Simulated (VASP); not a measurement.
Here is a VASP 6.6.1 calculation.

File INCAR:

```
SYSTEM = Si5C2
PREC     = Accurate       ! precision mode
ENCUT    = 600            ! plane-wave cutoff, eV
EDIFF    = 1E-7           ! SCF threshold, eV
ISMEAR   = 0              ! smearing method
SIGMA    = 0.2            ! smearing width, eV
LREAL    = .False.        ! projectors in reciprocal space
LASPH    = .True.         ! aspherical terms in the spheres
NELM     = 120            ! most SCF steps
ALGO     = Normal         ! electronic algorithm
ISIF     = 3              ! what is computed and relaxed
LWAVE    = .False.        ! write WAVECAR
LCHARG   = .False.        ! write CHGCAR
GGA      = PE             ! functional
IBRION   = 2              ! ionic algorithm
NSW      = 36             ! ionic steps
EDIFFG   = -0.08          ! ionic threshold
GGA_COMPAT= .False.      
NELMIN   = 4
```

File KPOINTS:

```
regular mesh
0
Gamma
  4 4 3
  0 0 0
```

Contents of POSCAR:

```
Si5C2
1.0
    4.6025318400      0.0000000000      0.0000000000
   -2.3012659200      3.9859095000      0.0000000000
    0.0000000000      0.0000000000      5.2926780000
Si C
5 2
Direct
    0.0000000000      0.0000000000      0.0000000000
    0.5000000000      0.0000000000      0.5000000000
    0.0000000000      0.5000000000      0.5000000000
    0.5000000000      0.5000000000      0.5000000000
    0.0000000000      0.0000000000      0.5000000000
    0.3333333300      0.6666666700      0.5000000000
    0.6666666700      0.3333333300      0.5000000000
```

Potentials or basis: VASP PAW PBE potentials, release 64 (Si, C).

The run is started by

```bash
$ cat potpaw_PBE.64/Si/POTCAR potpaw_PBE.64/C/POTCAR > POTCAR
$ mpirun -np 1 vasp_std > vasp.out
```

Task: Predict the band gap on the k mesh.

Result: Zero (bands 14 and 15 overlap by 0.64 eV).

Task: Estimate the relaxed volume.

Result: 20.50 Å³/atom.

Task: Predict the relaxed cell.

Result: a = 6.075 Å, b = 6.075 Å, c = 4.489 Å, α = 90.00°, β = 90.00°, γ = 120.00°.

Task: Estimate the space group after relaxing (to 0.1 Å).

Result: P6/mmm (No. 191).

Stress tensor (GPa, compression positive):
```
0.01 0.00 0.00
0.00 0.01 0.00
0.00 0.00 0.14
```

Caveat: the k points lie up to 0.47 Å⁻¹ apart in the final cell, too coarse for converged energies and pressures of a metal; the volume moved by over 15 % at a fixed basis, so the end points are rough; semilocal functionals underestimate gaps, and a narrow one can read as zero.

Time and hardware: the PBE cell relaxation behind this (7 atoms in its input) needed 4.4 min (wall time) on one MPI rank of Intel Xeon 8481C. The host was shared with other jobs, which can slow a run.
